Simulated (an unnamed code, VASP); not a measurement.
# MgO: VASP beside the unnamed code

INCAR

```
ALGO = Normal ; EDIFF = 1E-6
ENCUT = 600 ; GGA_COMPAT = F
ISIF = 2 ; ISMEAR = 0
LASPH = T ; LCHARG = F
LREAL = F ; LWAVE = F
NBANDS = 11 ; NELM = 120
PREC = Accurate ; SIGMA = 0.1
```

File KPOINTS:

```
k-points
0
Gamma
  8 8 8
```

File POSCAR:

```
MgO
1.0
    0.0000000000      2.1245000000      2.1245000000
    2.1245000000      0.0000000000      2.1245000000
    2.1245000000      2.1245000000      0.0000000000
Mg O
1 1
Direct
    0.0000000000      0.0000000000      0.0000000000
    0.5000000000      0.5000000000      0.5000000000
```

Input for the unnamed code:

```yaml
crystal:
  lattice:
    - [0.0, 2.1245, 2.1245]
    - [2.1245, 0.0, 2.1245]
    - [2.1245, 2.1245, 0.0]
  atoms:
    - { symbol: Mg, position: [0.0, 0.0, 0.0] }
    - { symbol: O, position: [0.5, 0.5, 0.5] }
basis:
  ecutwfc: 600.0
kpoints:
  mp_grid: { grid: [8, 8, 8] }
hamiltonian:
  xc: lda
  pseudopotentials: { kind: paw, paw: { folder: soft_1 } }
scf:
  occupations: { method: gaussian, width: 0.1 }
output:
  forces: true
  stress: true
  eigenvalues: true
```

Alike in both runs: task single point; functional LDA; k mesh 8 × 8 × 8; occupations gaussian, width 0.1 eV; no spin polarisation.

|  | VASP | unnamed code |
| --- | --- | --- |
| version | VASP 6.6.1 | unnamed code |
| potentials or method | VASP PAW LDA potentials, release 64 (Mg, O), cutoff 600 eV | scalar-relativistic, plane waves, PAW |
| valence electrons in the cell | 8 | 16 |

The unnamed code gave:

```
gap on the k mesh at the Fermi level (eV) : 4.41
least direct gap on the mesh (eV)         : 4.41
pressure (GPa)                            : -9.5
```

Problem. What did VASP give for the same quantities?

Solution. gap on the k mesh at the Fermi level (eV): 4.41; least direct gap on the mesh (eV): 4.41; pressure (GPa): -11.6.

LDA's correlation is that of Perdew and Zunger in VASP and of Perdew and Wang (1992) in the unnamed code. VASP's potentials hold 8 valence electrons a cell and the unnamed code's 16, so a difference there can come from the potentials and not from the codes.

Time and hardware:

- unnamed code: 0.42 s of wall time on 3 threads of an Intel Xeon at 2.3 GHz, started by `dft run input.yaml --threads 3 --pin off --max-ram 6144MiB --backend cpu --events-out ev --progress --plain --runs-dir out`.

Each time is that of a single run on a host shared with other jobs, which can slow it. A run may also have computed things that aren't shown. The unnamed code was a development build.
